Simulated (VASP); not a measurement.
Al4Co: relaxation of cell and atoms with PBE

Crystal: Al4Co.

```xyz
10
Lattice="4.1769 0.0000 0.0000 0.0000 4.1769 0.0000 0.0000 0.0000 8.9354" Properties=species:S:1:pos:R:3 pbc="T T T"
Al    0.0000    0.0000    0.0000
Al    2.0885    2.0885    0.0000
Al    0.0000    2.0885    4.3339
Al    2.0885    0.0000    4.6015
Al    0.0000    0.0000    2.6325
Al    2.0885    2.0885    2.6325
Al    2.0885    2.0885    6.3029
Al    0.0000    0.0000    6.3029
Co    0.0000    2.0885    1.5671
Co    2.0885    0.0000    7.3683
```

The cell was generated, and may not be a known phase.

```yaml
Program: VASP 6.6.1
Task: relaxation of cell and atoms
Functional: PBE
Potentials_or_basis: VASP PAW PBE potentials, release 64 (Al, Co)
Cutoff: 600 eV
k_mesh: 8 × 8 × 4
Occupations: gaussian, width 0.1 eV
Spin: no spin polarisation
Dipole_correction: no
Further_INCAR_settings: ALGO = Fast; EDIFF = 1e-06; IBRION = 2; EDIFFG = -0.01; NSW = 100; ISIF = 3
```

```
Relaxed volume                        : 15.60 Å³/atom
Relaxed cell                          : a = 4.168 Å, b = 4.168 Å, c = 8.978 Å, α = 90.00°, β = 90.00°, γ = 90.00°
Space group after relaxing (to 0.1 Å) : P4/nmm (No. 129)
Energy gained by relaxing             : 0.2 meV/atom
Ionic steps                           : 11
Pressure after relaxing               : 0.0 GPa
Largest force after relaxing          : 0.005 eV/Å
Band gap on the k mesh                : zero (bands 21 and 22 overlap by 2.12 eV)
```

Forces in eV/Å, atoms in the order of the input:
```
Al   0.000  0.000  0.000
Al   0.000  0.000  0.000
Al   0.000  0.000  0.000
Al   0.000  0.000  0.000
Al   0.000  0.000 -0.001
Al   0.000  0.000 -0.001
Al   0.000  0.000  0.001
Al   0.000  0.000  0.001
Co   0.000  0.000 -0.005
Co   0.000  0.000  0.005
```

Stress tensor (GPa, compression positive):
```
-0.03  0.00  0.00
 0.00 -0.03  0.00
 0.00  0.00  0.06
```

The path:
```csv
step,energy change (eV),largest force (eV/Å),pressure (GPa),volume (Å³)
1,0.0000,0.0413,0.09,155.89
2,-0.0016,0.0274,-0.03,156.10
3,-0.0018,0.0347,-0.17,156.32
4,-0.0019,0.0321,-0.17,156.24
5,-0.0021,0.0311,0.04,155.88
6,-0.0022,0.0238,0.07,155.96
7,-0.0022,0.0216,0.03,155.99
8,-0.0022,0.0230,0.00,155.98
9,-0.0022,0.0237,0.00,155.97
10,-0.0023,0.0143,0.01,155.97
11,-0.0023,0.0048,0.00,155.96
```

Final structure:
```yaml
crystal:
  lattice:
    - [4.16792, 0.00000, 0.00000]
    - [0.00000, 4.16792, 0.00000]
    - [0.00000, 0.00000, 8.97812]
  atoms:
    - { symbol: Al, position: [0.00000, 0.00000, 0.00000] }
    - { symbol: Al, position: [0.50000, 0.50000, 0.00000] }
    - { symbol: Al, position: [0.00000, 0.50000, 0.48503] }
    - { symbol: Al, position: [0.50000, 0.00000, 0.51497] }
    - { symbol: Al, position: [0.00000, 0.00000, 0.29401] }
    - { symbol: Al, position: [0.50000, 0.50000, 0.29401] }
    - { symbol: Al, position: [0.50000, 0.50000, 0.70599] }
    - { symbol: Al, position: [0.00000, 0.00000, 0.70599] }
    - { symbol: Co, position: [0.00000, 0.50000, 0.17550] }
    - { symbol: Co, position: [0.50000, 0.00000, 0.82450] }
```

Levels at points of the mesh, in eV from the Fermi level:
```csv
k point,band 18,band 19,band 20,band 21,band 22,band 23,band 24,band 25
"(0.00, 0.00, 0.00)",-1.26,-0.07,0.02,0.02,0.19,0.19,1.27,1.74
"(0.50, 0.00, 0.00)",-0.92,-0.28,-0.28,0.03,0.03,1.08,1.08,1.50
"(0.50, 0.50, 0.00)",-1.56,-1.40,-1.40,-0.82,-0.82,0.62,0.62,1.73
"(0.00, 0.00, 0.50)",-1.07,-0.98,-0.98,0.95,1.31,1.67,1.82,1.82
"(0.50, 0.00, 0.50)",-1.07,-0.46,-0.46,0.46,0.46,1.12,1.12,2.49
"(0.50, 0.50, 0.50)",-1.56,-1.46,-1.46,-1.17,-1.17,0.32,0.32,0.93
```

Wall time 8 min on 1 thread of Intel(R) Xeon(R) 6975P-C (Granite Rapids) (shared host), peak memory 0.45 GiB.

Caveat: the run has no spin polarisation. Spin polarisation is off, so any magnetic state and its effect on volume and gap are missing.
